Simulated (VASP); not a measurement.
The system is SiO2.

```
Si O
1.0
     2.63120    0.00000    0.00000
    -1.31560    2.27869    0.00000
     0.00000    0.00000    4.55198
Si O
1 2
Direct
  0.00000 0.00000 0.00000
  0.33333 0.66667 0.76191
  0.66667 0.33333 0.23809
```

| Quantity | Value |
| --- | --- |
| Program | VASP 6.6.1 |
| Task | relaxation of cell and atoms |
| Functional | PBE |
| Dispersion | D3(BJ) |
| Potentials or basis | VASP PAW PBE potentials, release 64 (Si, O) |
| Cutoff | 600 eV |
| k mesh | 6 × 6 × 4 |
| Occupations | gaussian, width 0.1 eV |
| Spin | no spin polarisation |

At the start: pressure -12.2 GPa; volume 9.10 Å³/atom.

Problem. Where does the relaxation end?

Solution. Over 14 steps the energy falls by 231.2 meV/atom and the volume is 9.51 Å³/atom (+4.6 %); space group P-3m1 (No. 164, to 0.1 Å) before and after.

The path:
| step | energy change (eV) | largest force (eV/Å) | pressure (GPa) | volume (Å³) |
| --- | --- | --- | --- | --- |
| 1 | 0.0000 | 3.9417 | -12.22 | 27.29 |
| 2 | -0.0528 | 4.2584 | 41.38 | 24.49 |
| 3 | -0.6278 | 0.4807 | 7.33 | 25.86 |
| 4 | -0.6313 | 0.1734 | 9.29 | 25.76 |
| 5 | -0.6562 | 0.3802 | -4.83 | 27.37 |
| 6 | -0.6666 | 0.3108 | -0.18 | 26.78 |
| 7 | -0.6741 | 0.0196 | 1.05 | 26.95 |
| 8 | -0.6755 | 0.1760 | 1.91 | 27.06 |
| 9 | -0.6804 | 0.1369 | 1.23 | 27.28 |
| 10 | -0.6894 | 0.0190 | -0.59 | 27.94 |
| 11 | -0.6882 | 0.2107 | -3.41 | 29.28 |
| 12 | -0.6915 | 0.0728 | -1.91 | 28.56 |
| 13 | -0.6934 | 0.0531 | 0.60 | 28.54 |
| 14 | -0.6935 | 0.0256 | 0.05 | 28.54 |

Final structure:
```yaml
crystal:
  lattice:
    - [2.68991, 0.00000, 0.00000]
    - [-1.34496, 2.32953, 0.00000]
    - [0.00000, 0.00000, 4.55467]
  atoms:
    - { symbol: Si, position: [0.00000, 0.00000, 0.00000] }
    - { symbol: O, position: [0.33333, 0.66667, 0.79942] }
    - { symbol: O, position: [0.66667, 0.33333, 0.20058] }
```

Caveat: the k points lie up to 0.45 Å⁻¹ apart in the final cell.

The PBE+D3(BJ) cell relaxation behind this (3 atoms in its input) needed 77 s of wall time on one MPI rank of Intel Xeon 8481C. Command: `mpirun -np 1 vasp_std > vasp.out`. The host was shared, so the time is rough.
